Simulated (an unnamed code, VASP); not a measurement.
# One calculation of Ga, two programs

File INCAR:

```
PREC = Accurate ; ENCUT = 520
EDIFF = 1E-7 ; ISMEAR = -1
SIGMA = 0.08 ; LREAL = False
LASPH = True ; NELM = 100
ALGO = Normal ; ISIF = 2
LWAVE = False ; LCHARG = False
GGA = CA ; NBANDS = 20
```

File KPOINTS:

```
Automatic mesh
0
Gamma
  12 12 10
```

The input POSCAR:

```
Ga
1.0
    1.4690811355     -4.1184929765      0.0000000000
    1.4690811355      4.1184929765      0.0000000000
    0.0000000000      0.0000000000      3.2117153101
Ga
2
Direct
    0.8670000000      0.1330000000      0.2500000000
    0.1330000000      0.8670000000      0.7500000000
```

Input for the unnamed code:

```yaml
crystal:
  lattice:
    - [1.4690811355, -4.1184929765, 0.0]
    - [1.4690811355, 4.1184929765, 0.0]
    - [0.0, 0.0, 3.2117153101]
  atoms:
    - { symbol: Ga, position: [0.867, 0.133, 0.25] }
    - { symbol: Ga, position: [0.133, 0.867, 0.75] }
kpoints:
  mp_grid: { grid: [12, 12, 10] }
  band_path:
    path:
      - [0.0, 0.0, 0.0]
      - [-0.5, 0.5, 0.0]
      - [-0.2818093587, 0.7181906413, 0.0]
      - [0.2818093587, 0.2818093587, 0.0]
      - [0.0, 0.0, 0.0]
      - [0.0, 0.0, 0.5]
      - [0.2818093587, 0.2818093587, 0.5]
      - [-0.2818093587, 0.7181906413, 0.5]
      - [-0.5, 0.5, 0.5]
    npoints: 5
scf:
  occupations: { method: fermi_dirac, width: 0.08 }
hamiltonian:
  xc: lda
  pseudopotentials: { kind: all_electron, lapw: { basis_error: 0.001 } }
output:
  forces: true
  stress: true
  eigenvalues: true
```

Change from the starting cell: volume scaled by 1.04.

Alike in both runs: task single point; functional LDA; k mesh 12 × 12 × 10; occupations fermi-dirac, width 0.08 eV; no spin polarisation.

|  | VASP | unnamed code |
| --- | --- | --- |
| version | VASP 6.6.1 | unnamed code |
| potentials or method | VASP PAW LDA potentials, release 64 (Ga_d), cutoff 520 eV | all-electron LAPW, scalar-relativistic |

```csv
,VASP,unnamed code,unnamed code less VASP
pressure (GPa),-5.3,-5.3,-0.07
"traceless stress, the component that is largest in VASP (GPa)",-1.74,-1.73,+0.007
rms of the force components (eV/Å),0.092,0.090,-0.0020
```

LDA's correlation is that of Perdew and Zunger in VASP and of Perdew and Wang (1992) in the unnamed code. Atom by atom the forces differ by 0.002 eV/Å (rms over components). The unnamed code ran all-electron here, and VASP with PAW potentials.

Run times:

- unnamed code: 37 s of wall time on 1 thread of an Intel Xeon Platinum 8488C (Sapphire Rapids), started by `dft run input.yaml --threads 1 --pin off --max-ram 3072MiB --backend cpu --events-out ev --progress --plain --runs-dir out`.

Each time is that of a single run on a host shared with other jobs, which can slow it. A time includes anything else that the run computed. The unnamed code was a development build.
